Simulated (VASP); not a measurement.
Al4NiPt3:

```
Al Ni Pt
1.0
    -3.05921    3.09047    3.06586
     3.08979   -3.03041    3.03637
     2.99472    2.96592   -3.00580
Al Ni Pt
4 1 3
Cartesian
  1.5211 1.5295 1.3673
  4.5365 1.5722 -1.4550
  -1.5973 1.3983 1.5131
  1.6490 1.6981 4.7073
  6.1171 -0.0442 0.1279
  -0.0239 3.0936 -0.0731
  3.0002 -0.0719 -0.0169
  -0.0423 -0.1622 3.1492
```

```yaml
Program: VASP 6.6.1
Task: relaxation of cell and atoms
Functional: PBE
Potentials_or_basis: VASP PAW PBE potentials, release 64 (Al, Ni, Pt)
Cutoff: 540 eV
k_mesh: 6 × 6 × 6
Occupations: gaussian, width 0.2 eV
Spin: no spin polarisation
```

At the start: pressure 8.2 GPa; volume 14.05 Å³/atom.

Question: How do energy, volume and symmetry change on relaxing?

Answer: Over 23 steps the energy falls by 143.4 meV/atom and the volume is 14.19 Å³/atom (+1.0 %); space group P1 (No. 1, to 0.1 Å) before, Im-3m (No. 229, to 0.1 Å).

The path:
| step | energy change (eV) | largest force (eV/Å) | pressure (GPa) | volume (Å³) |
| --- | --- | --- | --- | --- |
| 1 | 0.0000 | 3.9860 | 8.18 | 112.41 |
| 2 | -0.5601 | 0.4048 | -12.59 | 124.39 |
| 3 | -0.7855 | 0.8708 | -6.88 | 119.50 |
| 4 | -1.0321 | 0.4674 | 2.94 | 112.01 |
| 5 | -1.0400 | 0.4965 | 1.25 | 113.05 |
| 6 | -1.0889 | 0.3650 | 0.31 | 113.46 |
| 7 | -1.1019 | 0.4317 | -0.31 | 113.82 |
| 8 | -1.1215 | 0.2392 | 0.10 | 113.47 |
| 9 | -1.1286 | 0.2102 | 0.63 | 113.09 |
| 10 | -1.1355 | 0.1348 | -0.94 | 114.04 |
| 11 | -1.1356 | 0.1389 | -0.83 | 113.97 |
| 12 | -1.1414 | 0.0948 | 0.07 | 113.37 |
| 13 | -1.1416 | 0.0965 | 0.20 | 113.28 |
| 14 | -1.1439 | 0.0616 | 0.01 | 113.39 |
| 15 | -1.1446 | 0.0893 | -0.19 | 113.51 |
| 16 | -1.1456 | 0.0554 | 0.25 | 113.24 |
| 17 | -1.1456 | 0.0523 | 0.28 | 113.21 |
| 18 | -1.1462 | 0.0405 | -0.13 | 113.47 |
| 19 | -1.1462 | 0.0403 | -0.10 | 113.45 |
| 20 | -1.1466 | 0.0364 | 0.01 | 113.38 |
| 21 | -1.1467 | 0.0434 | 0.15 | 113.30 |
| 22 | -1.1469 | 0.0367 | 0.05 | 113.36 |
| 23 | -1.1471 | 0.0239 | -0.15 | 113.49 |

Final structure:
```
CELL_PARAMETERS angstrom
-3.05051 3.04570 3.04709
3.04989 -3.04964 3.04969
3.05384 3.05356 -3.05066
ATOMIC_POSITIONS crystal
Al 0.50005 0.49936 0.49905
Al 0.00090 0.50033 0.00059
Al 0.49922 0.00013 0.00002
Al 0.99976 0.00019 0.50014
Ni 0.99806 0.99879 0.99959
Pt 0.50028 0.00011 0.50062
Pt 0.00095 0.50031 0.50032
Pt 0.50078 0.50076 0.99966
```

Time and hardware: the PBE cell relaxation behind this (8 atoms in its input) needed 21 min of wall time on 8 MPI ranks of Intel Xeon Platinum 8259CL (Skylake/Cascade Lake). Command: `mpirun -np 8 vasp_std > vasp.out`. The host was shared with other jobs, which can slow a run.
